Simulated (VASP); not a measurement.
# Sn8O15 (a cell with a defect) in VASP: a series of runs

Sn8O15 (a cell with a defect) is run at these levels: r2SCAN; tasks: single point.

All numbers are computed with VASP 6.6.1; they aren't measurements. Logs are shortened: lines on timing, memory, paths and dates and some standing lists are left out, and cuts for length are marked.

## (1) The cell of the first run

The cell holds a defect, 23 atoms: a = 7.785 Å, b = 7.068 Å, c = 7.449 Å, α = 64.80°, β = 55.23°, γ = 59.97°.

## (2) Single point, r2SCAN

POSCAR

```
Sn8O15
1.0
    0.0000000000      5.7509120000      5.2471140000
    4.7351460000      0.0000000000      5.2471140000
    4.7351460000      5.7509120000      0.0000000000
Sn O
8 15
Direct
    0.4480153335      0.2973253437      0.2063694405
    0.5892794964      0.7013583529      0.2634399321
    0.0519271346      0.1932731444      0.2918963159
    0.4608197308      0.2964029845      0.6969700291
    0.9768513514      0.7753067906      0.7298088784
    0.0370120656      0.2089076739      0.7934115731
    0.5355779737      0.7118696296      0.8063810323
    0.9398880260      0.7956632745      0.2285453456
    0.9843452956      0.1149932933      0.6176412442
    0.7814025338      0.1268238236      0.0976485304
    0.3417209249      0.2369189758      0.5393935203
    0.3789207954      0.0454407599      0.2262201943
    0.1154202370      0.4630200191      0.2620298739
    0.1420753135      0.2799000312      0.9561807448
    0.7254092601      0.3440165990      0.3923008003
    0.5108935365      0.4048580478      0.8713032981
    0.4744233492      0.5964183124      0.1327898909
    0.3348254030      0.6236475707      0.5623730293
    0.6320534660      0.7925776194      0.4826441719
    0.8702675814      0.5318181616      0.7247765464
    0.6001566105      0.9687780469      0.7858509321
    0.1940491496      0.8725080214      0.9126302159
    0.0237734215      0.8904629940      0.3774108303
```

INCAR.step1

```
SYSTEM = Sn8O15
PREC = Accurate
ENCUT = 520
ISMEAR = 0
SIGMA = 0.05
LREAL = Auto
LASPH = .TRUE.
NELM = 100
NBANDS = 118
NELECT = 204.0
GGA = PE
ALGO = Normal
EDIFF = 1E-4
LWAVE = .TRUE.
LCHARG = .FALSE.
```

INCAR.step2

```
SYSTEM = Sn8O15
PREC = Accurate
ENCUT = 520
EDIFF = 1E-7
ISMEAR = 0
SIGMA = 0.05
LREAL = Auto
LASPH = .TRUE.
NELM = 100
ALGO = Normal
ISIF = 2
LWAVE = .FALSE.
LCHARG = .FALSE.
METAGGA = R2SCAN
LMIXTAU = .TRUE.
NBANDS = 118
NELECT = 204.0
ISTART = 1
```

KPOINTS

```
regular mesh
0
G
  2 2 2
  0 0 0
```

Potentials or basis: VASP PAW PBE potentials, release 64 (Sn_d, O).

The run is started by

```bash
cat potpaw_PBE.64/Sn_d/POTCAR potpaw_PBE.64/O/POTCAR > POTCAR
cp INCAR.step1 INCAR
mpirun -np 1 vasp_std > vasp.out
cp INCAR.step2 INCAR
mpirun -np 1 vasp_std > vasp.out
```

OUTCAR:

```text
SYSTEM = Sn8O15
   PREC = Accurate
   ENCUT = 520
   EDIFF = 1E-7
   ISMEAR = 0
   LREAL = Auto
   LASPH = .TRUE.
   NELM = 100
   ISIF = 2
   METAGGA = R2SCAN
   NELECT = 204.0
   ISTART = 1

 ion  position               nearest neighbor table
   1  0.448  0.297  0.206-  12 2.03  17 2.03  11 2.03  10 2.04  13 2.10  16 2.10   3 3.18   7 3.19
                             6 3.67   2 3.67   6 3.68   4 3.71   8 3.73   8 3.73   4 3.74
   2  0.589  0.701  0.263-  18 2.05  17 2.14  12 2.15  15 2.20  19 2.22   8 2.97   4 3.31   5 3.36
                             7 3.63   3 3.63   1 3.67
   3  0.052  0.193  0.292-  15 1.99   9 2.04  12 2.04  23 2.05  14 2.06  13 2.09   1 3.18   5 3.33
                             8 3.60   2 3.63   4 3.67   4 3.71   6 3.72   6 3.73
   4  0.461  0.296  0.697-  21 1.99  16 2.04  18 2.05  15 2.05  11 2.11  14 2.13   6 3.28   2 3.31
                             5 3.55   7 3.65   3 3.67   1 3.71   3 3.71   7 3.73   1 3.74
   5  0.977  0.775  0.730-  18 2.16   9 2.20  23 2.25  20 2.27  21 2.39   3 3.33   2 3.36   7 3.38
                             4 3.55   6 3.57   8 3.62   6 3.64
   6  0.037  0.209  0.793-   9 1.99  20 1.99  11 2.07  10 2.08  14 2.11  22 2.11   4 3.28   8 3.31
                             5 3.57   5 3.64   1 3.67   1 3.68   3 3.72   7 3.72   7 3.73   3 3.73
   7  0.536  0.712  0.806-  19 1.97  21 2.04  17 2.05  20 2.08  22 2.08  16 2.10   1 3.19   5 3.38
                             8 3.61   2 3.63   4 3.65   6 3.72   6 3.73   4 3.73   8 3.73
   8  0.940  0.796  0.229-  23 2.00  13 2.03  19 2.04  22 2.10  10 2.12   2 2.97   6 3.31   3 3.60
                             7 3.61   5 3.62   1 3.73   1 3.73   7 3.73
   9  0.984  0.115  0.618-   6 1.99   3 2.04   5 2.20
  10  0.781  0.127  0.098-   1 2.04   6 2.08   8 2.12
  11  0.342  0.237  0.539-   1 2.03   6 2.07   4 2.11
  12  0.379  0.045  0.226-   1 2.03   3 2.04   2 2.15
  13  0.115  0.463  0.262-   8 2.03   3 2.09   1 2.10
  14  0.142  0.280  0.956-   3 2.06   6 2.11   4 2.13
  15  0.725  0.344  0.392-   3 1.99   4 2.05   2 2.20
  16  0.511  0.405  0.871-   4 2.04   7 2.10   1 2.10
  17  0.474  0.596  0.133-   1 2.03   7 2.05   2 2.14
  18  0.335  0.624  0.562-   4 2.05   2 2.05   5 2.16
  19  0.632  0.793  0.483-   7 1.97   8 2.04   2 2.22
  20  0.870  0.532  0.725-   6 1.99   7 2.08   5 2.27
  21  0.600  0.969  0.786-   4 1.99   7 2.04   5 2.39
  22  0.194  0.873  0.913-   7 2.08   8 2.10   6 2.11
  23  0.024  0.890  0.377-   8 2.00   3 2.05   5 2.25

  LATTYP: Found a face centered orthorhombic cell.
 ALAT       =     9.4702920000
 B/A-ratio  =     1.1081208478
 C/A-ratio  =     1.2145163000

  Lattice vectors:

 A1 = (   0.0000000000,   5.7509120000,  -5.2471140000)
 A2 = (   4.7351460000,   5.7509120000,   0.0000000000)
 A3 = (   4.7351460000,   0.0000000000,  -5.2471140000)

Analysis of symmetry for initial positions (statically):
=====================================================================
 Subroutine PRICEL returns:
 Original cell was already a primitive cell.
[... 161 lines left out ...]
   EFERMI =   0.00;   METHOD = LEGACY
   ISMEAR =     0;   SIGMA  =   0.05  broadening in eV -4-tet -1-fermi 0-gaus
   EFERMI_NEDOS =   21; number of points for ismear=-14 and -15
   IALGO  =     38    algorithm
   IMIX   =      4    mixing-type and parameters
     AMIX     =   0.40;   BMIX     =  1.00
     AMIX_MAG =   1.60;   BMIX_MAG =  1.00
  volume/ion in A,a.u.               =      12.42        83.85
  Fermi-wavevector in a.u.,A,eV,Ry     =   1.463114  2.764884 29.126008  2.140701
  Thomas-Fermi vector in A             =   2.579247
   LORBIT       =      0    0 simple, 1 ext, 2 COOP (PROOUT), +10 PAW based schemes
   METAGGA = R2SCAN    functional components
   LHFCALC =     F    Hartree Fock is set to
   AEXX    =    0.0000 exact exchange contribution
   IVDW    =     0    specifies the selected vdW correction
   LEPSILON=     F    determine dielectric tensor
   LRPA    =     F    only Hartree local field effects (RPA)
 non-spin polarized calculation
 Gauss-broadening in eV      SIGMA  =   0.05
  energy-cutoff  :      520.00
  volume of cell :      285.77
 maximum number of plane-waves:      7710
 NGX is ok and might be reduce to    60

 number of electron     204.0000003 magnetization

 Free energy of the ion-electron system (eV)
  ---------------------------------------------------
  ext. energy  EPLUGINS =         0.00000000
  ---------------------------------------------------
  free energy    TOTEN  =      -310.45354694 eV

  energy without entropy =     -310.45354682  energy(sigma->0) =     -310.45354688

 E-fermi :   8.8486     XC(G=0): -12.0483

 val. band max:        8.6827717536   @ k =   0.0000   0.5000   0.0000
 cond. band min:       9.0144902601   @ k =   0.0000   0.0000   0.0000
 fundamental gap:      0.3317185065
 Fermi energy:         8.8486301616

 k-point     1 :       0.0000    0.0000    0.0000
  band No.  band energies     occupation
      1     -16.1529      2.00000
      2     -16.0261      2.00000
      3     -15.9448      2.00000
      4     -15.8571      2.00000
      5     -15.7750      2.00000
      6     -15.7472      2.00000
[... 925 lines left out ...]
    113      14.6059      0.00000
    114      14.6263      0.00000
 [bands above 114 left out]

------------------------ aborting loop because EDIFF is reached ----------------------------------------

  FORCE on cell =-STRESS in cart. coord.  units (eV):
  Direction    XX          YY          ZZ          XY          YZ          ZX
  --------------------------------------------------------------------------------------
  -------------------------------------------------------------------------------------
  Total       40.5300728     38.1575938     36.0686325      0.1580753      0.1154965     -0.9380819
  in kB      227.2308924    213.9296453    202.2179333      0.8862453      0.6475284     -5.2593340
  external PRESSURE =     214.4594903 kB  Pullay stress =       0.0000000 kB

 VOLUME and BASIS-vectors are now :
 -----------------------------------------------------------------------------
  energy-cutoff  :      520.00
  volume of cell :      285.77
      direct lattice vectors                 reciprocal lattice vectors
     0.000000000  5.750912000  5.247114000    -0.105593365  0.086942732  0.095290478
     4.735146000  0.000000000  5.247114000     0.105593365 -0.086942732  0.095290478
     4.735146000  5.750912000  0.000000000     0.105593365  0.086942732 -0.095290478

 POSITION                                       TOTAL-FORCE (eV/Angst)
 -----------------------------------------------------------------------------------
      2.38507      3.76331      3.91089        -0.006720      0.024232     -0.002104
      4.56846      4.90391      6.77212        -0.051797     -0.014237      0.120247
      2.29735      1.97730      1.28659        -0.020951     -0.009996      0.014689
      4.70377      6.65835      3.97323         0.009607      0.019925     -0.004394
      7.12694      9.81485      9.19377         0.082777      0.038784     -0.075853
      4.74613      4.77569      1.29037         0.008449      0.030798     -0.013992
[... 15 lines left out ...]
      8.45289      6.36442      5.59635        -0.017428     -0.001339      0.001155
      6.00357      2.30718      4.79710         0.004926      0.050805      0.012583
 -----------------------------------------------------------------------------------
    total drift:                                0.023853      0.008580     -0.006567

  FREE ENERGIE OF THE ION-ELECTRON SYSTEM (eV)
  ---------------------------------------------------
  free  energy   TOTEN  =      -310.4535469385 eV

  energy  without entropy=     -310.4535468212  energy(sigma->0) =     -310.45354688
```

Run time: 71 min. Hardware: 1 thread of Intel Xeon 8259CL, shared host; peak memory 0.58 GiB.

Results:

```
Free energy   : -310.4535 eV
Largest force : 0.132 eV/Å
```

Forces in eV/Å, atoms in the order of the input:
```
Sn  -0.007  0.024 -0.002
Sn  -0.052 -0.014  0.120
Sn  -0.021 -0.010  0.015
Sn   0.010  0.020 -0.004
Sn   0.083  0.039 -0.076
Sn   0.008  0.031 -0.014
Sn   0.010 -0.008 -0.009
Sn  -0.067 -0.066 -0.037
O    0.002 -0.020 -0.019
O    0.026  0.014  0.013
O   -0.013  0.022  0.007
O   -0.071  0.022 -0.019
O   -0.001  0.004 -0.003
O    0.018  0.002  0.003
O   -0.017 -0.050 -0.011
O   -0.017 -0.003 -0.007
O    0.064  0.021 -0.007
O    0.034 -0.023  0.010
O    0.009 -0.070 -0.018
O   -0.005 -0.038  0.026
O    0.020  0.054  0.017
O   -0.017 -0.001  0.001
O    0.005  0.051  0.013
```

Caveat: the k points lie up to 0.52 Å⁻¹ apart; the cell carries a net charge on a neutralising background, which shifts energy and pressure; the cell is charged against a uniform background, so pressure and absolute levels hang on convention; the PAW data sets were made with another functional, which shifts forces and pressure a little; spin-orbit coupling is left out, which moves the levels of the heavy elements.

[end of part 1 of 2]
